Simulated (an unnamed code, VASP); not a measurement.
## Two plane-wave programs on Si31C35

```
CELL_PARAMETERS angstrom
8.71266 0.00000 0.00000
0.00000 8.71266 0.00000
0.00000 0.00000 8.71266
ATOMIC_POSITIONS crystal
C 0.00000 0.92322 0.00000
C 0.15177 0.14825 0.15177
C 0.12221 0.12308 0.62793
C 0.12799 0.61780 0.12799
C 0.12474 0.62343 0.62435
C 0.62793 0.12308 0.12221
C 0.62059 0.12489 0.62059
C 0.62435 0.62343 0.12474
C 0.62355 0.62545 0.62355
C 0.12718 0.37831 0.38193
C 0.12464 0.37328 0.87536
C 0.12577 0.87364 0.37465
C 0.11715 0.85245 0.88285
C 0.62567 0.37462 0.37433
C 0.61807 0.37831 0.87282
C 0.62848 0.87473 0.37152
C 0.62535 0.87364 0.87423
C 0.37941 0.12489 0.37941
C 0.37207 0.12308 0.87779
C 0.37645 0.62545 0.37645
C 0.37565 0.62343 0.87526
C 0.87779 0.12308 0.37207
C 0.84823 0.14825 0.84823
C 0.87526 0.62343 0.37565
C 0.87201 0.61780 0.87201
C 0.38193 0.37831 0.12718
C 0.37433 0.37462 0.62567
C 0.37465 0.87364 0.12577
C 0.37152 0.87473 0.62848
C 0.87536 0.37328 0.12464
C 0.87282 0.37831 0.61807
C 0.88285 0.85245 0.11715
C 0.87423 0.87364 0.62535
C 0.05192 0.07348 0.05192
C 0.94808 0.07348 0.94808
Si 0.00000 0.99809 0.50000
Si 0.00000 0.49795 0.00000
Si 0.00000 0.50205 0.50000
Si 0.50000 0.99809 0.00000
Si 0.50000 0.99867 0.50000
Si 0.50000 0.50205 0.00000
Si 0.50000 0.49911 0.50000
Si 0.00270 0.25788 0.25846
Si 0.99730 0.25788 0.74154
Si 0.00329 0.74178 0.25199
Si 0.99671 0.74178 0.74801
Si 0.50321 0.24829 0.25058
Si 0.49679 0.24829 0.74942
Si 0.50143 0.74900 0.24994
Si 0.49857 0.74900 0.75006
Si 0.25835 0.99929 0.25835
Si 0.24121 0.99610 0.75879
Si 0.25339 0.49809 0.25339
Si 0.24973 0.49972 0.75027
Si 0.75879 0.99610 0.24121
Si 0.74165 0.99929 0.74165
Si 0.75027 0.49972 0.24973
Si 0.74661 0.49809 0.74661
Si 0.25846 0.25788 0.00270
Si 0.25058 0.24829 0.50321
Si 0.25199 0.74178 0.00329
Si 0.24994 0.74900 0.50143
Si 0.74154 0.25788 0.99730
Si 0.74942 0.24829 0.49679
Si 0.74801 0.74178 0.99671
Si 0.75006 0.74900 0.49857
```

Alike in both runs: functional r2SCAN; k mesh 2 × 2 × 2; no spin polarisation.

The unnamed code relaxed the structure, and its values are those at the end. VASP's run is a single point on that final structure, the one shown.

|  | VASP | unnamed code |
| --- | --- | --- |
| version | VASP 6.6.1 | unnamed code |
| potentials or method | VASP PAW PBE potentials, release 64 (C, Si) | scalar-relativistic, plane waves, PAW |
| plane-wave cutoff (eV) | 520 | 500 |
| occupations | gaussian, width 0.01 eV | fixed |
| valence electrons in the cell | 264 | 264 |

```csv
,VASP,unnamed code,unnamed code less VASP
gap on the k mesh at the Fermi level (eV),1.37,1.36,-0.009
least direct gap on the mesh (eV),1.83,1.82,-0.009
rms of the force components (eV/Å),0.018,0.000,-0.0178
```

VASP's potentials were made for PBE, not for r2SCAN.

Run times:

|  | unnamed code | VASP |
| --- | --- | --- |
| wall time | 106 s | not given |
| run on | 8 threads | 1 MPI rank |
| processor | Arm Neoverse V2 | AMD EPYC 7R13 (Zen 3) |
| GPUs | none | 1 NVIDIA H100 GPU |
| launch command | `dft run input.yaml --threads 8 --pin off --max-ram 20480MiB --backend cpu --events-out ev --progress --plain --runs-dir out` | `mpirun -np 1 vasp_std > vasp.out` |

Each time is that of a single run on a host shared with other jobs, which can slow it. The unnamed code's time covers its whole relaxation, of 8 steps. The unnamed code was a development build. These times show the scale of the cost.
